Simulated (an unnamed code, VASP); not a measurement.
## Two plane-wave programs on Si2Mo

```xyz
3
Lattice="-1.6548 1.5352 3.9107 1.6548 -1.5352 3.9107 1.6548 1.5352 -3.9107" Properties=species:S:1:pos:R:3 pbc="T T T"
Si    0.0000    0.0000    2.6206
Si    0.0000    0.0000    5.2008
Mo    0.0000    0.0000    0.0000
```

Change from the starting cell: strain +0.0375 x Voigt [1, -1, 0, 0, 0, 0], atoms carried along.

Alike in both runs: task single point; functional PBEsol; k mesh 20 × 20 × 20; occupations gaussian, width 0.15 eV; no spin polarisation.

|  | VASP | unnamed code |
| --- | --- | --- |
| version | VASP 6.6.1 | unnamed code |
| potentials or method | VASP PAW PBE potentials, release 64 (Si, Mo_sv) | scalar-relativistic, plane waves, PAW |
| plane-wave cutoff (eV) | 520 | 420 |
| valence electrons in the cell | 22 | 22 |

```csv
,VASP,unnamed code,unnamed code less VASP
gap on the k mesh at the Fermi level (eV),none,none,-
pressure (GPa),0.9,0.5,-0.39
"traceless stress, the component that is largest in VASP (GPa)",10.96,10.97,+0.003
```

VASP's potentials were made for PBE, not for PBEsol. A gap of «none» marks a metal or a gap that the smearing closes.

Run times:

- unnamed code: 26 s of wall time on 1 thread of an Intel Xeon Platinum 8488C (Sapphire Rapids), started by `dft run input.yaml --threads 1 --pin off --max-ram 2560MiB --backend cpu --events-out ev --progress --plain --runs-dir out`.

Each time is that of a single run on a host shared with other jobs, which can slow it. A run may also have computed things that aren't shown. The unnamed code was a development build. These times show the scale of the cost.
